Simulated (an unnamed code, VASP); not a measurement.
**Pd: VASP beside the unnamed code**

INCAR

```
PREC = Accurate ; ENCUT = 520
EDIFF = 1E-6 ; ISMEAR = -1
SIGMA = 0.05 ; LREAL = False
LASPH = True ; NELM = 150
ALGO = Normal ; ISIF = 2
LWAVE = False ; LCHARG = False
MAGMOM = 0 0 0.5 0 0 -0.5 ; LORBIT = 11
LSORBIT = True ; GGA_COMPAT = False
LORBMOM = True ; LMAXMIX = 4
GGA = PS ; NBANDS = 32
```

KPOINTS

```
regular mesh
0
Gamma
  11 11 8
```

The input POSCAR:

```
Pd
1.0
    2.7460611726      0.0000000000      0.0000000000
    0.0000000000      2.7460611726      0.0000000000
    0.0000000000      0.0000000000      3.8615455817
Pd
2
Direct
    0.0000000000      0.0000000000      0.0000000000
    0.5000000000      0.5000000000      0.5000000000
```

Input for the unnamed code:

```yaml
crystal:
  lattice:
    - [2.7460611726, 0.0, 0.0]
    - [0.0, 2.7460611726, 0.0]
    - [0.0, 0.0, 3.8615455817]
  atoms:
    - { symbol: Pd, position: [0.0, 0.0, 0.0], spin: 0.5, spin_axis: [0, 0, 1] }
    - { symbol: Pd, position: [0.5, 0.5, 0.5], spin: -0.5, spin_axis: [0, 0, 1] }
hamiltonian:
  xc: pbesol
  pseudopotentials:
    kind: paw_fr
    paw:
      Pd: "pseudopotentials/Pd.paw"
basis:
  ecutwfc: 420
  fft_grid_basis: typed
kpoints:
  mp_grid: { grid: [11, 11, 8], shift: [0, 0, 0] }
magnetization:
  noncollinear: true
  spin_orbit: true
scf:
  occupations: { method: fermi_dirac, width: 0.05 }
```

Alike in both runs: task single point; functional PBEsol; k mesh 11 × 11 × 8; occupations fermi-dirac, width 0.05 eV; non-collinear spin, spin-orbit coupling.

|  | VASP | unnamed code |
| --- | --- | --- |
| version | VASP 6.6.1 | unnamed code |
| potentials or method | VASP PAW PBE potentials, release 64 (Pd) | plane waves (420 eV) with PAW, fully relativistic with spin-orbit coupling |
| plane-wave cutoff (eV) | 520 | 420 |
| valence electrons in the cell | 20 | 36 |

|  | VASP | unnamed code | unnamed code less VASP |
| --- | --- | --- | --- |
| net moment per atom (μB) | 0.00 | 0.00 | 0.000 |

VASP's potentials were made for PBE, not for PBEsol, and the unnamed code warns of the same on its side. VASP's potentials hold 20 valence electrons a cell and the unnamed code's 36, so a difference there can come from the potentials and not from the codes. The unnamed code's warnings: seeded moment not kept.
